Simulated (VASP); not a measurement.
# In4SbAs3 (P-4m2) in VASP: single point with r2SCAN

Aim: the single point of In4SbAs3 with r2SCAN.

All numbers are computed with VASP 6.6.1; they aren't measurements. Logs are shortened: lines on timing, memory, paths and dates and some standing lists are left out, and cuts for length are marked.

### 1 The cell of the first run

The structure is tetragonal, space group P-4m2 (No. 115). Conventional cell: a = 4.405 Å, b = 4.405 Å, c = 12.428 Å, α = 90.00°, β = 90.00°, γ = 90.00°. As (site symmetry 2mm) has 4 In at 2.66 Å within 3.5 Å. Within 3.5 Å of As (site symmetry -4m2) lie 4 In at 2.66 Å. Within 3.5 Å of In (site symmetry 2mm) lie 4 As at 2.66 Å. In (site symmetry 2mm) has 2 As at 2.66 Å and 2 Sb at 2.79 Å within 3.5 Å. Within 3.7 Å of Sb (site symmetry -4m2) lie 4 In at 2.79 Å.

### 2 Single point, r2SCAN

The input, POSCAR:

```
In4SbAs3
1.0
    4.4047684421      0.0000000000      0.0000000000
    0.0000000000      4.4047684421      0.0000000000
    0.0000000000      0.0000000000     12.4281218439
As In Sb
3 4 1
Direct
    0.0000000000      0.0000000000      0.2408462072
    0.5000000000      0.5000000000      0.0000000000
    0.0000000000      0.0000000000      0.7591537928
    0.0000000000      0.5000000000      0.1202285036
    0.5000000000      0.0000000000      0.8797714964
    0.0000000000      0.5000000000      0.6384193806
    0.5000000000      0.0000000000      0.3615806194
    0.5000000000      0.5000000000      0.5000000000
```

The input, INCAR.step1:

```
PREC = Accurate
ENCUT = 520
ISMEAR = -1
SIGMA = 0.02
LREAL = False
LASPH = True
NELM = 100
NBANDS = 46
GGA = PE
ALGO = Normal
EDIFF = 1E-4
LWAVE = True
LCHARG = False
```

The input, INCAR.step2:

```
PREC = Accurate
ENCUT = 520
EDIFF = 1E-7
ISMEAR = -1
SIGMA = 0.02
LREAL = False
LASPH = True
NELM = 100
ALGO = Normal
ISIF = 2
LWAVE = False
LCHARG = False
METAGGA = R2SCAN
LMIXTAU = True
NBANDS = 46
ISTART = 1
```

The input, KPOINTS:

```
regular mesh
0
Gamma
  6 6 2
```

Potentials or basis: VASP PAW PBE potentials, release 64 (As, In_d, Sb).

Started as:

```
> cat potpaw_PBE.64/As/POTCAR potpaw_PBE.64/In_d/POTCAR potpaw_PBE.64/Sb/POTCAR > POTCAR
> cp INCAR.step1 INCAR
> mpirun -np 1 vasp_std > vasp.out
> cp INCAR.step2 INCAR
> mpirun -np 1 vasp_std > vasp.out
```

OUTCAR:

```text
PREC = Accurate
   ENCUT = 520
   EDIFF = 1E-7
   ISMEAR = -1
   LREAL = False
   LASPH = True
   NELM = 100
   ISIF = 2
   METAGGA = R2SCAN
   ISTART = 1

 ion  position               nearest neighbor table
   1  0.000  0.000  0.241-   4 2.66   4 2.66   7 2.66   7 2.66
   2  0.500  0.500  0.000-   4 2.66   5 2.66   5 2.66   4 2.66
   3  0.000  0.000  0.759-   5 2.66   5 2.66   6 2.66   6 2.66
   4  0.000  0.500  0.120-   2 2.66   2 2.66   1 2.66   1 2.66
   5  0.500  0.000  0.880-   2 2.66   2 2.66   3 2.66   3 2.66
   6  0.000  0.500  0.638-   3 2.66   3 2.66   8 2.79   8 2.79
   7  0.500  0.000  0.362-   1 2.66   1 2.66   8 2.79   8 2.79
   8  0.500  0.500  0.500-   6 2.79   7 2.79   7 2.79   6 2.79

  LATTYP: Found a simple tetragonal cell.
 ALAT       =     4.4047684421
 C/A-ratio  =     2.8215153662

  Lattice vectors:

 A1 = (   4.4047684421,   0.0000000000,   0.0000000000)
 A2 = (   0.0000000000,   4.4047684421,   0.0000000000)
 A3 = (   0.0000000000,   0.0000000000,  12.4281218439)

Analysis of symmetry for initial positions (statically):
=====================================================================
 Subroutine PRICEL returns:
 Original cell was already a primitive cell.

 Routine SETGRP: Setting up the symmetry group for a
 simple tetragonal supercell.

 Subroutine GETGRP returns: Found  8 space group operations
 (whereof  8 operations were pure point group operations)
 out of a pool of 16 trial point group operations.

The static configuration has the point symmetry D_2d.

Analysis of symmetry for dynamics (positions and initial velocities):
=====================================================================
 Subroutine PRICEL returns:
 Original cell was already a primitive cell.

 Routine SETGRP: Setting up the symmetry group for a
 simple tetragonal supercell.

 Subroutine GETGRP returns: Found  8 space group operations
 (whereof  8 operations were pure point group operations)
 out of a pool of 16 trial point group operations.

The dynamic configuration has the point symmetry D_2d.

 Subroutine INISYM returns: Found  8 space group operations
 (whereof  8 operations are pure point group operations),
 and found     1 'primitive' translations

[... 101 lines left out ...]
   EDIFF  = 0.1E-06   stopping-criterion for ELM
   LREAL  =      F    real-space projection
   EDIFFG = 0.1E-05   stopping-criterion for IOM
   NSW    =      0    number of steps for IOM
   IBRION =     -1    ionic relax: 0-MD 1-quasi-New 2-CG
   NFREE  =      0    steps in history (QN), initial steepest desc. (CG)
   ISIF   =      2    stress and relaxation
   ISYM   =      2    0-nonsym 1-usesym 2-fastsym
   POTIM  = 0.5000    time-step for ionic-motion
   TEBEG  =    0.0;   TEEND  =   0.0 temperature during run
   PSTRESS=    0.0 pullay stress
   NELECT =      72.0000    total number of electrons
   NUPDOWN=      -1.0000    fix difference up-down
   EMIN   =  10.00;   EMAX   =-10.00  energy-range for DOS
   EFERMI =   0.00;   METHOD = LEGACY
   ISMEAR =    -1;   SIGMA  =   0.02  broadening in eV -4-tet -1-fermi 0-gaus
   EFERMI_NEDOS =   21; number of points for ismear=-14 and -15
   IALGO  =     38    algorithm
   IMIX   =      4    mixing-type and parameters
     AMIX     =   0.40;   BMIX     =  1.00
     AMIX_MAG =   1.60;   BMIX_MAG =  1.00
  volume/ion in A,a.u.               =      30.14       203.40
  Fermi-wavevector in a.u.,A,eV,Ry     =   1.094213  2.067762 16.290277  1.197302
  Thomas-Fermi vector in A             =   2.230513
   LORBIT       =      0    0 simple, 1 ext, 2 COOP (PROOUT), +10 PAW based schemes
   METAGGA = R2SCAN    functional components
   LHFCALC =     F    Hartree Fock is set to
   AEXX    =    0.0000 exact exchange contribution
   IVDW    =     0    specifies the selected vdW correction
   LEPSILON=     F    determine dielectric tensor
   LRPA    =     F    only Hartree local field effects (RPA)
 non-spin polarized calculation
  energy-cutoff  :      520.00
  volume of cell :      241.13
 maximum number of plane-waves:      6524
 NGX is ok and might be reduce to    36
   NGX = 17   NGY = 17   NGZ = 47

 number of electron      71.9999980 magnetization

 Free energy of the ion-electron system (eV)
  ---------------------------------------------------
  ext. energy  EPLUGINS =         0.00000000
  ---------------------------------------------------
  free energy    TOTEN  =      -162.79322177 eV

  energy without entropy =     -162.79224263  energy(sigma->0) =     -162.79273220

 E-fermi :   4.2305     XC(G=0):  -9.4016

 val. band max:        4.2276688344   @ k =   0.0000   0.0000   0.0000
 cond. band min:       5.0372214518   @ k =   0.5000   0.0000   0.0000
 fundamental gap:      0.8095526174
 Fermi energy:         4.2305289168

 k-point     1 :       0.0000    0.0000    0.0000
  band No.  band energies     occupation
      1     -10.8867      2.00000
      2     -10.8150      2.00000
      3     -10.7640      2.00000
      4     -10.7345      2.00000
      5     -10.7345      2.00000
      6     -10.7122      2.00000
[... 969 lines left out ...]
     45      11.2806      0.00000
     46      11.5878      0.00000

------------------------ aborting loop because EDIFF is reached ----------------------------------------

  FORCE on cell =-STRESS in cart. coord.  units (eV):
  Direction    XX          YY          ZZ          XY          YZ          ZX
  --------------------------------------------------------------------------------------
  -------------------------------------------------------------------------------------
  Total       -0.0095052     -0.0095052     -0.0098284      0.0000000      0.0000000     -0.0000000
  in kB       -0.0631568     -0.0631568     -0.0653045      0.0000000      0.0000000     -0.0000000
  external PRESSURE =      -0.0638727 kB  Pullay stress =       0.0000000 kB

 VOLUME and BASIS-vectors are now :
 -----------------------------------------------------------------------------
  energy-cutoff  :      520.00
  volume of cell :      241.13
      direct lattice vectors                 reciprocal lattice vectors
     4.404768442  0.000000000  0.000000000     0.227026690  0.000000000  0.000000000
     0.000000000  4.404768442  0.000000000     0.000000000  0.227026690  0.000000000
     0.000000000  0.000000000 12.428121844     0.000000000  0.000000000  0.080462681

 POSITION                                       TOTAL-FORCE (eV/Angst)
 -----------------------------------------------------------------------------------
      0.00000      0.00000      2.99327        -0.000000      0.000000     -0.001096
      2.20238      2.20238      0.00000        -0.000000     -0.000000      0.000000
      0.00000      0.00000      9.43486        -0.000000     -0.000000      0.001096
      0.00000      2.20238      1.49421        -0.000000     -0.000000      0.002566
      2.20238      0.00000     10.93391         0.000000     -0.000000     -0.002566
      0.00000      2.20238      7.93435        -0.000000     -0.000000      0.004432
      2.20238      0.00000      4.49377        -0.000000     -0.000000     -0.004432
      2.20238      2.20238      6.21406        -0.000000      0.000000      0.000000
 -----------------------------------------------------------------------------------
    total drift:                                0.000000      0.000000      0.000000

  FREE ENERGIE OF THE ION-ELECTRON SYSTEM (eV)
  ---------------------------------------------------
  free  energy   TOTEN  =      -162.7932217735 eV

  energy  without entropy=     -162.7922426254  energy(sigma->0) =     -162.79273220
```

OUTCAR.step1:

```text
PREC = Accurate
   ENCUT = 520
   ISMEAR = -1
   LREAL = False
   LASPH = True
   NELM = 100
[... 1217 lines left out ...]
      0.00000      2.20238      7.93435         0.000000      0.000000     -0.007174
      2.20238      0.00000      4.49377        -0.000000      0.000000      0.007174
      2.20238      2.20238      6.21406         0.000000     -0.000000      0.000000
 -----------------------------------------------------------------------------------
    total drift:                                0.000000      0.000000      0.000000

  FREE ENERGIE OF THE ION-ELECTRON SYSTEM (eV)
  ---------------------------------------------------
  free  energy   TOTEN  =       -29.9211802857 eV

  energy  without entropy=      -29.9202011267  energy(sigma->0) =      -29.92069071
```

Wall time 24 min (1 thread of Intel Xeon Platinum 8488C (Sapphire Rapids), shared host); peak memory 0.48 GiB.

What came out:

```yaml
Free_energy: -162.7932 eV
Pressure: 0.0 GPa
Largest_force: 0.004 eV/Å
Band_gap_on_the_k_mesh: zero (filled and empty bands touch)
```

Forces in eV/Å, atoms in the order of the input:
```
As   0.000  0.000 -0.001
As   0.000  0.000  0.000
As   0.000  0.000  0.001
In   0.000  0.000  0.003
In   0.000  0.000 -0.003
In   0.000  0.000  0.004
In   0.000  0.000 -0.004
Sb   0.000  0.000  0.000
```

Caveat: semilocal functionals underestimate gaps, and a narrow one can read as zero; the PAW data sets were made with another functional, which shifts forces and pressure a little; spin-orbit coupling is left out, which moves the levels of the heavy elements.

The gap in the log of VASP goes by the Fermi energy; the results here count the filled bands.